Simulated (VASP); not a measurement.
Input of a VASP 6.6.1 run:

Contents of POSCAR:

```
SiSO
1.0
    2.9344764937      0.0000000000      0.0000000000
   -1.4672382468      2.5413311903      0.0000000000
    0.0000000000      0.0000000000     28.7492293624
Si O S
1 1 1
Direct
    0.3333333333      0.6666666667      0.3184609566
    0.6666666667      0.3333333333      0.3537518441
    0.6666666667      0.3333333333      0.2669428079
```

File INCAR.step1:

```
SYSTEM = SiSO
PREC = Accurate ; ENCUT = 520
EDIFF = 1E-5 ; ISMEAR = -1
SIGMA = 0.02 ; LREAL = .False.
LASPH = .True. ; NELM = 120
ALGO = Normal ; ISIF = 2
LWAVE = .True. ; LCHARG = .False.
LDIPOL = .True. ; IDIPOL = 3
DIPOL = 0.5 0.5 0.313 ; GGA = PE
NBANDS = 15 ; GGA_COMPAT = .False.
NELMDL = -8
```

INCAR.step2

```
SYSTEM = SiSO
PREC = Accurate ; ENCUT = 520
EDIFF = 1E-6 ; ISMEAR = -1
SIGMA = 0.02 ; LREAL = .False.
LASPH = .True. ; NELM = 120
ALGO = Normal ; ISIF = 2
LWAVE = .False. ; LCHARG = .False.
LDIPOL = .True. ; IDIPOL = 3
DIPOL = 0.5 0.5 0.313 ; GGA = PE
LHFCALC = .True. ; HFSCREEN = 0.2079
PRECFOCK = Normal ; ISTART = 1
NBANDS = 15 ; GGA_COMPAT = .False.
```

KPOINTS

```
regular mesh
0
Gamma
  9 9 1
  0 0 0
```

Potentials or basis: VASP PAW PBE potentials, release 64 (Si, O, S).

Run with:

```console
$ cat potpaw_PBE.64/Si/POTCAR potpaw_PBE.64/O/POTCAR potpaw_PBE.64/S/POTCAR > POTCAR
$ cp INCAR.step1 INCAR
$ mpirun -np 1 vasp_std > vasp.out
$ cp INCAR.step2 INCAR
$ mpirun -np 1 vasp_std > vasp.out
```

Question: What does it give for the band gap on the k mesh?

Answer: 0.68 eV.

Question: Predict the largest force.

Answer: 0.242 eV/Å.

Forces on the atoms (eV/Å):
```
Si   0.000  0.000  0.003
O    0.000  0.000 -0.242
S    0.000  0.000  0.240
```

Caveat: the PAW data sets were made with another functional, which shifts forces and pressure a little.

The HSE06 single point behind this (3 atoms in its input) needed 42 min on one MPI rank of Intel Xeon Platinum 8375C (Ice Lake). The host was shared with other jobs, which can slow a run.
